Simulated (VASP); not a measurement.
**WS2: relaxation of cell and atoms with PBEsol+D3(BJ)**

The system is WS2.

```
CELL_PARAMETERS angstrom
2.91503 0.00000 0.00000
-1.45752 2.52449 0.00000
0.00000 0.00000 10.61313
ATOMIC_POSITIONS crystal
W 0.33333 0.66667 0.75000
W 0.66667 0.33333 0.25000
S 0.33333 0.66667 0.10448
S 0.66667 0.33333 0.60448
S 0.33333 0.66667 0.39552
S 0.66667 0.33333 0.89552
```

```yaml
Program: VASP 6.6.1
Task: relaxation of cell and atoms
Functional: PBEsol
Dispersion: D3(BJ)
Potentials_or_basis: VASP PAW PBE potentials, release 64 (W_sv, S)
Cutoff: 600 eV
k_mesh: 12 × 12 × 4
Occupations: gaussian, width 0.1 eV
Spin: no spin polarisation
Target_pressure: 40 GPa
Dipole_correction: no
Further_INCAR_settings: ALGO = Normal; EDIFF = 1e-07; IBRION = 2; EDIFFG = -0.008; NSW = 70; ISIF = 3
```

- Relaxed volume: 12.94 Å³/atom
- Relaxed cell: a = 2.911 Å, b = 2.911 Å, c = 10.576 Å, α = 90.00°, β = 90.00°, γ = 120.00°
- Space group after relaxing (to 0.1 Å): P6_3/mmc (No. 194)
- Energy change on relaxing (the run minimises the enthalpy): -9.3 meV/atom
- Ionic steps: 12
- Pressure after relaxing: 40.0 GPa
- Largest force after relaxing: 0.008 eV/Å
- Band gap on the k mesh: zero (bands 26 and 27 overlap by 0.65 eV)
- Dispersion energy per atom: -0.534 eV

Forces on the atoms (eV/Å):
```
W    0.000  0.000  0.000
W    0.000  0.000  0.000
S    0.000  0.000  0.008
S    0.000  0.000  0.008
S    0.000  0.000 -0.008
S    0.000  0.000 -0.008
```

Step by step:
| step | energy change (eV) | largest force (eV/Å) | pressure (GPa) | volume (Å³) |
| --- | --- | --- | --- | --- |
| 1 | 0.0000 | 1.6746 | 47.37 | 78.10 |
| 2 | -0.9386 | 2.2511 | 8.22 | 85.06 |
| 3 | -0.5284 | 0.4529 | 35.47 | 79.78 |
| 4 | -0.5046 | 0.5147 | 36.09 | 79.68 |
| 5 | -0.0232 | 0.0695 | 40.74 | 77.51 |
| 6 | -0.0316 | 0.0766 | 40.67 | 77.55 |
| 7 | -0.0911 | 0.1296 | 38.82 | 77.77 |
| 8 | -0.0732 | 0.0605 | 39.43 | 77.70 |
| 9 | 0.0159 | 0.0830 | 41.42 | 77.35 |
| 10 | -0.0441 | 0.0122 | 40.10 | 77.58 |
| 11 | -0.0447 | 0.0132 | 40.08 | 77.58 |
| 12 | -0.0559 | 0.0078 | 39.95 | 77.63 |

Final structure:
```xyz
6
Lattice="2.9113 0.0000 0.0000 -1.4556 2.5212 0.0000 0.0000 0.0000 10.5758" Properties=species:S:1:pos:R:3 pbc="T T T"
W     0.0000    1.6808    7.9319
W     1.4556    0.8404    2.6440
S     0.0000    1.6808    1.0480
S     1.4556    0.8404    6.3359
S     0.0000    1.6808    4.2399
S     1.4556    0.8404    9.5278
```

Levels at points of the mesh, in eV from the Fermi level:
| k point | band 22 | band 23 | band 24 | band 25 | band 26 | band 27 | band 28 | band 29 | band 30 | band 31 |
| --- | --- | --- | --- | --- | --- | --- | --- | --- | --- | --- |
| (0.00, 0.00, 0.00) | -2.37 | -1.94 | -1.94 | -0.04 | 0.47 | 1.80 | 1.80 | 2.45 | 2.45 | 2.49 |
| (0.50, 0.00, 0.00) | -3.30 | -2.72 | -2.62 | -2.11 | -1.19 | 2.04 | 2.89 | 3.09 | 3.22 | 3.38 |
| (0.00, 0.00, 0.50) | -2.16 | -2.16 | -2.16 | 0.32 | 0.32 | 2.16 | 2.16 | 2.16 | 2.16 | 2.74 |
| (0.50, 0.00, 0.50) | -3.95 | -2.28 | -2.28 | -1.96 | -1.96 | 2.90 | 2.90 | 3.19 | 3.19 | 3.65 |

Run time: 23 min on 1 thread of Intel(R) Xeon(R) 6975P-C (Granite Rapids) (shared host), peak memory 0.33 GiB.

Caveat: the cell is relaxed towards a set pressure, so the run minimises the enthalpy, not the energy; the PAW data sets were made with another functional, which shifts forces and pressure a little; spin-orbit coupling is left out, which moves the levels of the heavy elements.
